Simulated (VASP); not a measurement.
# SrO: relaxation of cell and atoms with PBE

The system is SrO.

```
Sr O
1.0
     0.00000    2.58066    2.58066
     2.58066    0.00000    2.58066
     2.58066    2.58066    0.00000
Sr O
1 1
Direct
  0.00000 0.00000 0.00000
  0.50000 0.50000 0.50000
```

* Program: VASP 6.6.1
* Task: relaxation of cell and atoms
* Functional: PBE
* Potentials or basis: VASP PAW PBE potentials, release 64 (Sr_sv, O)
* Cutoff: 600 eV
* k mesh: 8 × 8 × 8
* Occupations: gaussian, width 0.02 eV
* Spin: no spin polarisation
* Dipole correction: no
* Further INCAR settings: ALGO = Normal; EDIFF = 1e-07; IBRION = 2; EDIFFG = -0.002; NSW = 100; ISIF = 3

```
Relaxed volume                        : 17.61 Å³/atom
Relaxed cell                          : a = 3.680 Å, b = 3.680 Å, c = 3.680 Å, α = 60.00°, β = 60.00°, γ = 60.00°
Space group after relaxing (to 0.1 Å) : Fm-3m (No. 225)
Energy gained by relaxing             : 2.9 meV/atom
Ionic steps                           : 3
Pressure after relaxing               : 0.0 GPa
Band gap on the k mesh                : 3.28 eV (least direct gap 3.39 eV)
```

Step by step:
| step | energy change (eV) | largest force (eV/Å) | pressure (GPa) | volume (Å³) |
| --- | --- | --- | --- | --- |
| 1 | 0.0000 | 0.0000 | 2.19 | 34.37 |
| 2 | -0.0049 | 0.0000 | -0.75 | 35.55 |
| 3 | -0.0057 | 0.0000 | 0.00 | 35.23 |

Final structure:
```
Sr O
1.0
     0.00000    2.60188    2.60188
     2.60188    0.00000    2.60188
     2.60188    2.60188    0.00000
Sr O
1 1
Cartesian
  0.0000 0.0000 0.0000
  2.6019 2.6019 2.6019
```

Levels at points of the mesh, in eV from the valence-band top:
```csv
k point,band 5,band 6,band 7,band 8,band 9,band 10,band 11,band 12
"(0.00, 0.00, 0.00)",-14.19,0.00,0.00,0.00,3.73,6.13,6.13,6.13
"(0.50, 0.00, 0.00)",-13.01,-2.10,-1.07,-1.07,6.40,8.17,8.64,8.64
"(0.50, 0.50, 0.00)",-14.52,-0.49,-0.11,-0.11,3.28,7.54,9.94,10.06
```

Wall time 50 s on 1 thread of Intel Xeon 8481C (shared host), peak memory 0.18 GiB.

A k mesh can miss the band edges. Zero-point motion and thermal expansion aren't in these numbers.
